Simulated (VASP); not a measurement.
# Rh (Fm-3m) in VASP: single point with PBEsol

Aim: the single point of Rh with PBEsol.

Program: VASP 6.6.1. These are calculated values, not measurements. Logs are shortened: lines on timing, memory, paths and dates and some standing lists are left out, and cuts for length are marked.

## (1) The cell of the first run

Symmetry: Fm-3m, No. 225, cubic system. The conventional cell has a = 3.780 Å, b = 3.780 Å, c = 3.780 Å, α = 90.00°, β = 90.00°, γ = 90.00°. Rh (site symmetry m-3m) has 12 Rh at 2.67 Å within 3.5 Å.

## (2) Single point, PBEsol, non-collinear spin, zero start, spin-orbit coupling

INCAR reads:

```
SYSTEM = Rh
ALGO = Normal ; EDIFF = 1E-6
ENCUT = 520 ; GGA = PS
GGA_COMPAT = .FALSE. ; ISIF = 2
ISMEAR = 0 ; LASPH = .TRUE.
LCHARG = .TRUE. ; LMAXMIX = 4
LORBIT = 11 ; LORBMOM = .TRUE.
LREAL = .FALSE. ; LSORBIT = .TRUE.
LVHAR = .TRUE. ; LWAVE = .FALSE.
MAGMOM = 0 0 0 ; NBANDS = 26
NELM = 150 ; PREC = Accurate
SIGMA = 0.1
```

KPOINTS reads:

```
k-points
0
G
  18 18 18
  0 0 0
```

POSCAR reads:

```
Rh
1.0
    0.0000000000      1.8899900488      1.8899900488
    1.8899900488      0.0000000000      1.8899900488
    1.8899900488      1.8899900488      0.0000000000
Rh
1
Direct
    0.0000000000      0.0000000000      0.0000000000
```

Potentials or basis: VASP PAW PBE potentials, release 64 (Rh_pv).

Launch:

```sh
> cat potpaw_PBE.64/Rh_pv/POTCAR > POTCAR
> mpirun -np 1 vasp_ncl > vasp.out
```

OUTCAR:

```text
SYSTEM = Rh
   EDIFF = 1E-6
   ENCUT = 520
   GGA = PS
   ISIF = 2
   ISMEAR = 0
   LASPH = .TRUE.
   LORBIT = 11
   LREAL = .FALSE.
   LSORBIT = .TRUE.
   NELM = 150
   PREC = Accurate

 ion  position               nearest neighbor table
   1  0.000  0.000  0.000-

  LATTYP: Found a face centered cubic cell.
 ALAT       =     3.7799800976

  Lattice vectors:

 A1 = (   0.0000000000,   1.8899900488,   1.8899900488)
 A2 = (   1.8899900488,   0.0000000000,   1.8899900488)
 A3 = (   1.8899900488,   1.8899900488,   0.0000000000)

Analysis of symmetry for initial positions (statically):
=====================================================================
 Subroutine PRICEL returns:
 Original cell was already a primitive cell.

 Routine SETGRP: Setting up the symmetry group for a
 face centered cubic supercell.

 Subroutine GETGRP returns: Found 48 space group operations
 (whereof 48 operations were pure point group operations)
 out of a pool of 48 trial point group operations.

The static configuration has the point symmetry O_h .

Analysis of symmetry for dynamics (positions and initial velocities):
=====================================================================
 Subroutine PRICEL returns:
 Original cell was already a primitive cell.

 Routine SETGRP: Setting up the symmetry group for a
 face centered cubic supercell.

 Subroutine GETGRP returns: Found 48 space group operations
 (whereof 48 operations were pure point group operations)
 out of a pool of 48 trial point group operations.

The dynamic configuration has the point symmetry O_h .

Analysis of structural, dynamic, and magnetic symmetry:
=====================================================================
 Subroutine PRICEL returns:
 Original cell was already a primitive cell.

 Routine SETGRP: Setting up the symmetry group for a
 face centered cubic supercell.

 Subroutine GETGRP returns: Found 48 space group operations
 (whereof 48 operations were pure point group operations)
 out of a pool of 48 trial point group operations.

The overall configuration has the point symmetry O_h .

 Subroutine INISYM returns: Found 48 space group operations
 (whereof 48 operations are pure point group operations),
 and found     1 'primitive' translations

----------------------------------------------------------------------------------------

                                     Primitive cell

  volume of cell :      13.5023

  direct lattice vectors                    reciprocal lattice vectors
     0.000000000  1.889990049  1.889990049    -0.264551657  0.264551657  0.264551657
     1.889990049  0.000000000  1.889990049     0.264551657 -0.264551657  0.264551657
     1.889990049  1.889990049  0.000000000     0.264551657  0.264551657 -0.264551657

  length of vectors
     2.672849560  2.672849560  2.672849560     0.458216912  0.458216912  0.458216912

  position of ions in fractional coordinates (direct lattice)
     0.000000000  0.000000000  0.000000000

  ion indices of the primitive-cell ions
   primitive index   ion index
                 1           1

----------------------------------------------------------------------------------------

 KPOINTS: k-points

Automatic generation of k-mesh.
 Grid dimensions read from file:
 generate k-points for:   18   18   18

 Generating k-lattice:

  Cartesian coordinates                     Fractional coordinates (reciprocal lattice)
    -0.014697314  0.014697314  0.014697314     0.055555556  0.000000000  0.000000000
     0.014697314 -0.014697314  0.014697314     0.000000000  0.055555556  0.000000000
     0.014697314  0.014697314 -0.014697314     0.000000000  0.000000000  0.055555556

  Length of vectors
     0.025456495  0.025456495  0.025456495

  Shift w.r.t. Gamma in fractional coordinates (k-lattice)
     0.000000000  0.000000000  0.000000000

 Subroutine IBZKPT returns following result:
 ===========================================

 Found    195 irreducible k-points:

 Following reciprocal coordinates:
            Coordinates               Weight
  0.000000  0.000000  0.000000      1.000000
  0.055556  0.000000  0.000000      8.000000
  0.111111  0.000000  0.000000      8.000000
  0.166667  0.000000  0.000000      8.000000
  0.222222  0.000000  0.000000      8.000000
  0.277778  0.000000  0.000000      8.000000
[... 16 lines left out ...]
 -0.277778  0.055556  0.000000     24.000000
 -0.222222  0.055556  0.000000     24.000000
 [... further k-points ...]
   k-points           NKPTS =    195   k-points in BZ     NKDIM =    195   number of bands    NBANDS=     26
   number of dos      NEDOS =    301   number of ions     NIONS =      1
   total plane-waves  NPLWV =   8000
   dimension x,y,z NGX =    20 NGY =   20 NGZ =   20
   dimension x,y,z NGXF=    40 NGYF=   40 NGZF=   40
   ions per type =               1
   NGX,Y,Z   is equivalent  to a cutoff of  12.44, 12.44, 12.44 a.u.
   NGXF,Y,Z  is equivalent  to a cutoff of  24.88, 24.88, 24.88 a.u.
 SYSTEM =  Rh
   PREC   = accura    normal or accurate (medium, high low for compatibility)
   ISTART =      0    job   : 0-new  1-cont  2-samecut
   ICHARG =      2    charge: 1-file 2-atom 10-const
   ISPIN  =      1    spin polarized calculation?
   LNONCOLLINEAR =      T non collinear calculations
   LSORBIT =      T    spin-orbit coupling
   LASPH  =      T    aspherical Exc in radial PAW
   ENCUT  =  520.0 eV  38.22 Ry    6.18 a.u.   4.97  4.97  4.97*2*pi/ulx,y,z
   NELM   =    150;   NELMIN=  2; NELMDL= -5     # of ELM steps
   EDIFF  = 0.1E-05   stopping-criterion for ELM
   LREAL  =      F    real-space projection
   EDIFFG = 0.1E-04   stopping-criterion for IOM
   NSW    =      0    number of steps for IOM
   IBRION =     -1    ionic relax: 0-MD 1-quasi-New 2-CG
   NFREE  =      0    steps in history (QN), initial steepest desc. (CG)
   ISIF   =      2    stress and relaxation
   ISYM   =      2    0-nonsym 1-usesym 2-fastsym
   POTIM  = 0.5000    time-step for ionic-motion
   TEBEG  =    0.0;   TEEND  =   0.0 temperature during run
   PSTRESS=    0.0 pullay stress
   NELECT =      15.0000    total number of electrons
   NUPDOWN=      -1.0000    fix difference up-down
   EMIN   =  10.00;   EMAX   =-10.00  energy-range for DOS
   EFERMI =   0.00;   METHOD = LEGACY
   ISMEAR =     0;   SIGMA  =   0.10  broadening in eV -4-tet -1-fermi 0-gaus
   EFERMI_NEDOS =   21; number of points for ismear=-14 and -15
   IALGO  =     38    algorithm
   IMIX   =      4    mixing-type and parameters
     AMIX     =   0.40;   BMIX     =  1.00
     AMIX_MAG =   1.60;   BMIX_MAG =  1.00
  volume/ion in A,a.u.               =      13.50        91.12
  Fermi-wavevector in a.u.,A,eV,Ry     =   1.695518  3.204064 39.113773  2.874781
  Thomas-Fermi vector in A             =   2.776547
   LORBIT       =     11    0 simple, 1 ext, 2 COOP (PROOUT), +10 PAW based schemes
   GGA     = PS    functional components
   LHFCALC =     F    Hartree Fock is set to
   AEXX    =    0.0000 exact exchange contribution
   IVDW    =     0    specifies the selected vdW correction
   LEPSILON=     F    determine dielectric tensor
   LRPA    =     F    only Hartree local field effects (RPA)
 Gauss-broadening in eV      SIGMA  =   0.10
  energy-cutoff  :      520.00
  volume of cell :       13.50
 maximum number of plane-waves:       750
   NGX =  9   NGY =  9   NGZ =  9

 number of electron      15.0000000 magnetization       0.0000000      0.0000000      0.0000000

 number of electron      15.0000006 magnetization       0.0000000     -0.0000000      0.0000000

 number of electron      15.0000006 magnetization      -0.0000000      0.0000000     -0.0000000

 Free energy of the ion-electron system (eV)
  ---------------------------------------------------
  ext. energy  EPLUGINS =         0.00000000
  ---------------------------------------------------
  free energy    TOTEN  =        -8.29600797 eV

  energy without entropy =       -8.28952440  energy(sigma->0) =       -8.29276618

 E-fermi :  12.1048     XC(G=0): -14.3353

 val. band max:       12.1028243158   @ k =   0.5000   0.3889   0.0556
 cond. band min:      12.1069679698   @ k =  -0.4444   0.3333   0.1667
 fundamental gap:      0.0041436540
 Fermi energy:        12.1047748607

 k-point     1 :       0.0000    0.0000    0.0000
  band No.  band energies     occupation
      1     -36.8689      1.00000
      2     -36.8689      1.00000
      3     -33.0140      1.00000
      4     -33.0140      1.00000
      5     -33.0140      1.00000
      6     -33.0140      1.00000
[... 18 lines left out ...]
     25      33.6130      0.00000
     26      33.6130      0.00000

 k-point     2 :       0.0556    0.0000    0.0000
  band No.  band energies     occupation
      1     -36.8775      1.00000
      2     -36.8775      1.00000
      3     -33.0330      1.00000
      4     -33.0330      1.00000
      5     -33.0175      1.00000
      6     -33.0175      1.00000
[... 18 lines left out ...]
     25      33.7862      0.00000
     26      33.8001      0.00000

 k-point     3 :       0.1111    0.0000    0.0000
  band No.  band energies     occupation
      1     -36.9027      1.00000
      2     -36.9027      1.00000
      3     -33.0875      1.00000
      4     -33.0875      1.00000
      5     -33.0278      1.00000
      6     -33.0278      1.00000
[... 572 lines left out ...]
 k-point    23 :      -0.2778    0.0556    0.0000
  band No.  band energies     occupation
      1     -37.0655      1.00000
      2     -37.0655      1.00000
      3     -33.4048      1.00000
      4     -33.4048      1.00000
      5     -33.0995      1.00000
      6     -33.0995      1.00000
[... 18 lines left out ...]
     25      34.8963      0.00000
     26      34.8963      0.00000

 k-point    24 :      -0.2222    0.0556    0.0000
  band No.  band energies     occupation
      1     -37.0135      1.00000
      2     -37.0135      1.00000
      3     -33.3073      1.00000
      4     -33.3073      1.00000
      5     -33.0785      1.00000
      6     -33.0785      1.00000
[... 18 lines left out ...]
     25      35.1348      0.00000
     26      35.1348      0.00000

 [... further k-points ...]

------------------------ aborting loop because EDIFF is reached ----------------------------------------

  FORCE on cell =-STRESS in cart. coord.  units (eV):
  Direction    XX          YY          ZZ          XY          YZ          ZX
  --------------------------------------------------------------------------------------
  -------------------------------------------------------------------------------------
  Total        0.0200776      0.0200776      0.0200776      0.0000000      0.0000000      0.0000000
  in kB        2.3823975      2.3823975      2.3823975      0.0000000      0.0000000      0.0000000
  external PRESSURE =       2.3823975 kB  Pullay stress =       0.0000000 kB

 VOLUME and BASIS-vectors are now :
 -----------------------------------------------------------------------------
  energy-cutoff  :      520.00
  volume of cell :       13.50
      direct lattice vectors                 reciprocal lattice vectors
     0.000000000  1.889990049  1.889990049    -0.264551657  0.264551657  0.264551657
     1.889990049  0.000000000  1.889990049     0.264551657 -0.264551657  0.264551657
     1.889990049  1.889990049  0.000000000     0.264551657  0.264551657 -0.264551657

 POSITION                                       TOTAL-FORCE (eV/Angst)
 -----------------------------------------------------------------------------------
      0.00000      0.00000      0.00000         0.000000      0.000000      0.000000
 -----------------------------------------------------------------------------------
    total drift:                                0.000000     -0.000000     -0.000000

  FREE ENERGIE OF THE ION-ELECTRON SYSTEM (eV)
  ---------------------------------------------------
  free  energy   TOTEN  =        -8.2960079728 eV

  energy  without entropy=       -8.2895243968  energy(sigma->0) =       -8.29276618

 orbital moment (x)

 # of ion     p       d       tot
 ----------------------------------------
  1         0.000  -0.000  -0.000
 ----------------------------------------
            0.000  -0.000  -0.000

 orbital moment (y)

 # of ion     p       d       tot
 ----------------------------------------
  1         0.000  -0.000  -0.000
 ----------------------------------------
            0.000  -0.000  -0.000

 orbital moment (z)

 # of ion     p       d       tot
 ----------------------------------------
  1         0.000   0.000   0.000
 ----------------------------------------
            0.000   0.000   0.000

 Spin-Orbit-Coupling matrix elements

 Ion:    1  E_soc:     -0.3083902
 l=   1
     0.0000000    -0.0413558    -0.0413558
    -0.0413558     0.0000000    -0.0413558
    -0.0413558    -0.0413558     0.0000000
 l=   2
     0.0000000    -0.0017659     0.0000000    -0.0017659    -0.0082767
    -0.0017659     0.0000000    -0.0062075    -0.0017659    -0.0020692
     0.0000000    -0.0062075     0.0000000    -0.0062075     0.0000000
    -0.0017659    -0.0017659    -0.0062075     0.0000000    -0.0020692
    -0.0082767    -0.0020692     0.0000000    -0.0020692     0.0000000
 l=   3
     0.0000000     0.0000000     0.0000000     0.0000000     0.0000000     0.0000000     0.0000000
     0.0000000     0.0000000     0.0000000     0.0000000     0.0000000     0.0000000     0.0000000
     0.0000000     0.0000000     0.0000000     0.0000000     0.0000000     0.0000000     0.0000000
     0.0000000     0.0000000     0.0000000     0.0000000     0.0000000     0.0000000     0.0000000
     0.0000000     0.0000000     0.0000000     0.0000000     0.0000000     0.0000000     0.0000000
     0.0000000     0.0000000     0.0000000     0.0000000     0.0000000     0.0000000     0.0000000
     0.0000000     0.0000000     0.0000000     0.0000000     0.0000000     0.0000000     0.0000000

 total charge

# of ion       s       p       d       tot
------------------------------------------
    1        0.417   6.320   7.074  13.811

 magnetization (x)

# of ion       s       p       d       tot
------------------------------------------
    1        0.000   0.000   0.000   0.000

 magnetization (y)

# of ion       s       p       d       tot
------------------------------------------
    1        0.000  -0.000   0.000   0.000

 magnetization (z)

# of ion       s       p       d       tot
------------------------------------------
    1        0.000   0.000   0.000   0.000
```

Wall time 96 s (1 thread of Intel Xeon Platinum 8375C at 2.90GHz (Ice Lake), shared host); peak memory 0.23 GiB.

What came out:

```
Free energy                                           : -8.2960 eV
Pressure                                              : 0.2 GPa
Net moment                                            : 0.00 μB per cell
Valence electrons inside the program's atomic spheres : Rh 13.81
```

Moments on the atoms (μB; x, y, z):
```
Rh  0.00 0.00 0.00
```

Caveat: the PAW data sets were made with another functional, which shifts forces and pressure a little.
